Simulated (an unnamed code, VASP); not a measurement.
**One calculation of CoBr4, two programs**

```xyz
5
Lattice="6.1092 0.0000 0.0000 0.0000 6.1092 0.0000 0.0000 0.0000 6.1092" Properties=species:S:1:pos:R:3 pbc="T T T"
Co    0.0000    0.0000    0.0000
Br    1.3168    4.7924    4.7924
Br    4.7924    1.3168    4.7924
Br    4.7924    4.7924    1.3168
Br    1.3168    1.3168    1.3168
```

Change from the starting cell: species swapped into the SnI4 type (P-43m, No. 215).

Alike in both runs: functional PBE; k mesh 6 × 6 × 6; occupations gaussian, width 0.01 eV; collinear spin.

The unnamed code relaxed the structure, and its values are those at the end. VASP's run is a single point on that final structure, the one shown.

|  | VASP | unnamed code |
| --- | --- | --- |
| version | VASP 6.6.1 | unnamed code |
| potentials or method | VASP PAW PBE potentials, release 64 (Co, Br) | scalar-relativistic, plane waves, PAW |
| plane-wave cutoff (eV) | 520 | 420 |
| valence electrons in the cell | 37 | 45 |

The unnamed code gave:

* gap on the k mesh at the Fermi level (eV): 0.30
* least direct gap on the mesh (eV): 0.30
* pressure (GPa): 0.0
* rms of the force components (eV/Å): 0.003
* net moment per atom (μB): 1.00
* size of the moment on the site where the two differ most (μB): 0.31

Estimate VASP's values.

gap on the k mesh at the Fermi level (eV): 0.28; least direct gap on the mesh (eV): 0.28; pressure (GPa): 0.0; rms of the force components (eV/Å): 0.000; net moment per atom (μB): 1.00; size of the moment on the site where the two differ most (μB): 0.40.

Site moments also hang on the region over which each program counts them. VASP's potentials hold 37 valence electrons a cell and the unnamed code's 45, so a difference there can come from the potentials and not from the codes.

Time and hardware:

- unnamed code: 26 s of wall time on 1 thread of an AMD EPYC 9R45 (Zen 5), started by `dft run input.yaml --threads 1 --pin off --max-ram 2560MiB --backend cpu --events-out ev --progress --plain --runs-dir out`.

Each time is that of a single run on a host shared with other jobs, which can slow it. The unnamed code's time covers its whole relaxation, of 2 steps. The unnamed code was a development build. These times show the scale of the cost.
